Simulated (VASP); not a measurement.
# Cu (Fm-3m) in VASP: notebook, part 2 of 2

VASP 6.6.1. Earlier steps stand in the parts before.

### Step 3. Relaxation of cell and atoms, PBE

INCAR

```
ALGO = Normal
EDIFF = 1E-7
EDIFFG = -0.001
ENCUT = 600
GGA = PE
GGA_COMPAT = F
IBRION = 2
ISIF = 3
ISMEAR = -1
LASPH = T
LCHARG = F
LREAL = F
LWAVE = F
NELM = 120
NELMIN = 4
NSW = 80
PREC = Accurate
SIGMA = 0.15
```

KPOINTS

```
k-points
0
Gamma
  20 20 20
```

POSCAR

```
Cu
1.0
    0.0000000000      1.8149668556      1.8149668556
    1.8149668556      0.0000000000      1.8149668556
    1.8149668556      1.8149668556      0.0000000000
Cu
1
Direct
    0.0000000000      0.0000000000      0.0000000000
```

Potentials or basis: VASP PAW PBE potentials, release 64 (Cu).

Command:

```
cat potpaw_PBE.64/Cu/POTCAR > POTCAR
mpirun -np 1 vasp_std > vasp.out
```

OUTCAR:

```text
EDIFF = 1E-7
   EDIFFG = -0.001
   ENCUT = 600
   GGA = PE
   IBRION = 2
   ISIF = 3
   ISMEAR = -1
   LASPH = T
   LREAL = F
   NELM = 120
   NELMIN = 4
   NSW = 80
   PREC = Accurate

 ion  position               nearest neighbor table
   1  0.000  0.000  0.000-

  LATTYP: Found a face centered cubic cell.
 ALAT       =     3.6299337112

  Lattice vectors:

 A1 = (   0.0000000000,   1.8149668556,   1.8149668556)
 A2 = (   1.8149668556,   0.0000000000,   1.8149668556)
 A3 = (   1.8149668556,   1.8149668556,   0.0000000000)

Analysis of symmetry for initial positions (statically):
=====================================================================
 Subroutine PRICEL returns:
 Original cell was already a primitive cell.

 Routine SETGRP: Setting up the symmetry group for a
 face centered cubic supercell.

 Subroutine GETGRP returns: Found 48 space group operations
 (whereof 48 operations were pure point group operations)
 out of a pool of 48 trial point group operations.

The static configuration has the point symmetry O_h .

Analysis of symmetry for dynamics (positions and initial velocities):
=====================================================================
 Subroutine PRICEL returns:
 Original cell was already a primitive cell.

 Routine SETGRP: Setting up the symmetry group for a
 face centered cubic supercell.

 Subroutine GETGRP returns: Found 48 space group operations
 (whereof 48 operations were pure point group operations)
 out of a pool of 48 trial point group operations.

The dynamic configuration has the point symmetry O_h .

 Subroutine INISYM returns: Found 48 space group operations
 (whereof 48 operations are pure point group operations),
 and found     1 'primitive' translations

----------------------------------------------------------------------------------------

                                     Primitive cell

  volume of cell :      11.9574

  direct lattice vectors                    reciprocal lattice vectors
     0.000000000  1.814966856  1.814966856    -0.275487124  0.275487124  0.275487124
     1.814966856  0.000000000  1.814966856     0.275487124 -0.275487124  0.275487124
     1.814966856  1.814966856  0.000000000     0.275487124  0.275487124 -0.275487124

  length of vectors
     2.566750742  2.566750742  2.566750742     0.477157696  0.477157696  0.477157696

  position of ions in fractional coordinates (direct lattice)
     0.000000000  0.000000000  0.000000000

  ion indices of the primitive-cell ions
   primitive index   ion index
                 1           1

----------------------------------------------------------------------------------------

 KPOINTS: k-points

Automatic generation of k-mesh.
 Grid dimensions read from file:
 generate k-points for:   20   20   20

 Generating k-lattice:

  Cartesian coordinates                     Fractional coordinates (reciprocal lattice)
    -0.013774356  0.013774356  0.013774356     0.050000000  0.000000000  0.000000000
     0.013774356 -0.013774356  0.013774356     0.000000000  0.050000000  0.000000000
     0.013774356  0.013774356 -0.013774356     0.000000000  0.000000000  0.050000000

[... 43 lines left out ...]
   ions per type =               1
   NGX,Y,Z   is equivalent  to a cutoff of  15.54, 15.54, 15.54 a.u.
   NGXF,Y,Z  is equivalent  to a cutoff of  31.09, 31.09, 31.09 a.u.
 SYSTEM =  unknown system
   PREC   = accura    normal or accurate (medium, high low for compatibility)
   ISTART =      0    job   : 0-new  1-cont  2-samecut
   ICHARG =      2    charge: 1-file 2-atom 10-const
   ISPIN  =      1    spin polarized calculation?
   LNONCOLLINEAR =      F non collinear calculations
   LSORBIT =      F    spin-orbit coupling
   LASPH  =      T    aspherical Exc in radial PAW
   ENCUT  =  600.0 eV  44.10 Ry    6.64 a.u.   5.13  5.13  5.13*2*pi/ulx,y,z
   NELM   =    120;   NELMIN=  4; NELMDL= -5     # of ELM steps
   EDIFF  = 0.1E-06   stopping-criterion for ELM
   LREAL  =      F    real-space projection
   EDIFFG = -.1E-02   stopping-criterion for IOM
   NSW    =     80    number of steps for IOM
   IBRION =      2    ionic relax: 0-MD 1-quasi-New 2-CG
   NFREE  =      1    steps in history (QN), initial steepest desc. (CG)
   ISIF   =      3    stress and relaxation
   ISYM   =      2    0-nonsym 1-usesym 2-fastsym
   POTIM  = 0.5000    time-step for ionic-motion
   TEBEG  =    0.0;   TEEND  =   0.0 temperature during run
   PSTRESS=    0.0 pullay stress
   NELECT =      11.0000    total number of electrons
   NUPDOWN=      -1.0000    fix difference up-down
   EMIN   =  10.00;   EMAX   =-10.00  energy-range for DOS
   EFERMI =   0.00;   METHOD = LEGACY
   ISMEAR =    -1;   SIGMA  =   0.15  broadening in eV -4-tet -1-fermi 0-gaus
   EFERMI_NEDOS =   21; number of points for ismear=-14 and -15
   IALGO  =     38    algorithm
   IMIX   =      4    mixing-type and parameters
     AMIX     =   0.40;   BMIX     =  1.00
     AMIX_MAG =   1.60;   BMIX_MAG =  1.00
  volume/ion in A,a.u.               =      11.96        80.69
  Fermi-wavevector in a.u.,A,eV,Ry     =   1.592186  3.008795 34.491518  2.535055
  Thomas-Fermi vector in A             =   2.690610
   LORBIT       =      0    0 simple, 1 ext, 2 COOP (PROOUT), +10 PAW based schemes
   GGA     = PE    functional components
   LHFCALC =     F    Hartree Fock is set to
   AEXX    =    0.0000 exact exchange contribution
   IVDW    =     0    specifies the selected vdW correction
   LEPSILON=     F    determine dielectric tensor
   LRPA    =     F    only Hartree local field effects (RPA)
 conjugate gradient relaxation of ions
 non-spin polarized calculation
  energy-cutoff  :      600.00
  volume of cell :       11.96
 maximum number of plane-waves:       415
 NGX is ok and might be reduce to    24

--------------------------------------- Ionic step        1  -------------------------------------------

 number of electron      10.9999998 magnetization

 Free energy of the ion-electron system (eV)
  ---------------------------------------------------
  ext. energy  EPLUGINS =         0.00000000
  ---------------------------------------------------
  free energy    TOTEN  =        -3.73937877 eV

  energy without entropy =       -3.71756084  energy(sigma->0) =       -3.72846980

------------------------ aborting loop because EDIFF is reached ----------------------------------------

  FORCE on cell =-STRESS in cart. coord.  units (eV):
  Direction    XX          YY          ZZ          XY          YZ          ZX
  --------------------------------------------------------------------------------------
  -------------------------------------------------------------------------------------
  Total        0.0478747      0.0478747      0.0478747      0.0000000     -0.0000000     -0.0000000
  in kB        6.4147581      6.4147581      6.4147581      0.0000000     -0.0000000     -0.0000000
  external PRESSURE =       6.4147581 kB  Pullay stress =       0.0000000 kB
[... 92 lines left out ...]
--------------------------------------- Ionic step        4  -------------------------------------------

 number of electron      10.9999998 magnetization

 Free energy of the ion-electron system (eV)
  ---------------------------------------------------
  ext. energy  EPLUGINS =         0.00000000
  ---------------------------------------------------
  free energy    TOTEN  =        -3.73948380 eV

  energy without entropy =       -3.71761057  energy(sigma->0) =       -3.72854719

 E-fermi :   7.3868     XC(G=0): -12.6279

 val. band max:        7.3251403097   @ k =   0.5000   0.2500   0.1000
 cond. band min:       7.3905385440   @ k =   0.5000   0.3500   0.1500
 fundamental gap:      0.0653982344
 Fermi energy:         7.3868484634

 k-point     1 :       0.0000    0.0000    0.0000
  band No.  band energies     occupation
      1      -1.8463      2.00000
      2       4.3969      2.00000
      3       4.3969      2.00000
      4       4.3969      2.00000
      5       5.1971      2.00000
      6       5.1971      2.00000
      7      29.8337      0.00000
      8      32.3460      0.00000
      9      32.3460      0.00000
[... 265 lines left out ...]
 k-point    24 :      -0.3500    0.0500    0.0000
  band No.  band energies     occupation
      1       1.9314      2.00000
      2       4.4229      2.00000
      3       4.4616      2.00000
      4       4.6009      2.00000
      5       5.5047      1.99999
      6       5.7822      1.99995
      7      14.5558      0.00000
      8      26.9731      0.00000
      9      29.3742      0.00000

 [... further k-points ...]

------------------------ aborting loop because EDIFF is reached ----------------------------------------

  FORCE on cell =-STRESS in cart. coord.  units (eV):
  Direction    XX          YY          ZZ          XY          YZ          ZX
  --------------------------------------------------------------------------------------
  -------------------------------------------------------------------------------------
  Total       -0.0000050     -0.0000050     -0.0000050     -0.0000000      0.0000000      0.0000000
  in kB       -0.0006638     -0.0006638     -0.0006638     -0.0000000      0.0000000      0.0000000
  external PRESSURE =      -0.0006638 kB  Pullay stress =       0.0000000 kB
[... 16 lines left out ...]
  FREE ENERGIE OF THE ION-ELECTRON SYSTEM (eV)
  ---------------------------------------------------
  free  energy   TOTEN  =        -3.7394838037 eV

  energy  without entropy=       -3.7176105698  energy(sigma->0) =       -3.72854719

 reached required accuracy - stopping structural energy minimisation
```

OSZICAR:

```text
N       E                     dE             d eps       ncg     rms          rms(c)
DAV:   1     0.391167295752E+02    0.39117E+02   -0.62070E+03  4705   0.226E+03
DAV:   2    -0.417011891900E+01   -0.43287E+02   -0.41328E+02  4619   0.206E+02
[... 28 lines left out ...]
   3 F= -.37394839E+01 E0= -.37285484E+01  d E =-.105140E-03
       N       E                     dE             d eps       ncg     rms          rms(c)
DAV:   1    -0.373949233727E+01   -0.84343E-05   -0.15978E-04  4849   0.330E-01    0.240E-02
DAV:   2    -0.373948684900E+01    0.54883E-05   -0.13346E-04  4833   0.265E-01    0.103E-02
DAV:   3    -0.373948401423E+01    0.28348E-05   -0.22526E-05  4773   0.112E-01    0.339E-03
DAV:   4    -0.373948378819E+01    0.22604E-06   -0.29000E-07  3573   0.701E-03    0.129E-04
DAV:   5    -0.373948380366E+01   -0.15464E-07   -0.84394E-09  2334   0.137E-03
   4 F= -.37394838E+01 E0= -.37285472E+01  d E =-.105036E-03
```

Run time: 2.2 min. Hardware: 1 thread of Intel Xeon 8481C, shared host; peak memory 0.17 GiB.

What came out:

```yaml
Free_energy: -3.7395 eV
Relaxed_volume: 12.01 Å³/atom
Relaxed_cell: a = 2.571 Å, b = 2.571 Å, c = 2.571 Å, α = 60.00°, β = 60.00°, γ = 60.00°
Space_group_after_relaxing_to_0.1_Å: Fm-3m (No. 225)
Energy_gained_by_relaxing: 0.1 meV/atom
Ionic_steps: 4
Pressure_after_relaxing: 0.0 GPa
Band_gap_on_the_k_mesh: zero (an odd number of electrons rules out a gap without spin polarisation)
```

The path:
```tsv
step	energy change (eV)	largest force (eV/Å)	pressure (GPa)	volume (Å³)
1	0.0000	0.0000	0.64	11.96
2	-0.0001	0.0000	-0.32	12.04
3	-0.0001	0.0000	0.03	12.01
4	-0.0001	0.0000	0.00	12.01
```

Final structure:
```cif
data_structure
_symmetry_space_group_name_H-M 'P 1'
_symmetry_Int_Tables_number 1
_cell_length_a 2.5707
_cell_length_b 2.5707
_cell_length_c 2.5707
_cell_angle_alpha 60.000
_cell_angle_beta 60.000
_cell_angle_gamma 60.000
_cell_volume 12.01
loop_
_atom_site_label
_atom_site_type_symbol
_atom_site_fract_x
_atom_site_fract_y
_atom_site_fract_z
_atom_site_occupancy
Cu1 Cu 0.00000 0.00000 0.00000 1
```

PBE usually gives volumes a little too large and moduli too small. Zero-point motion and thermal expansion aren't in these numbers.

The gap in the log of VASP goes by the Fermi energy; the results here count the filled bands.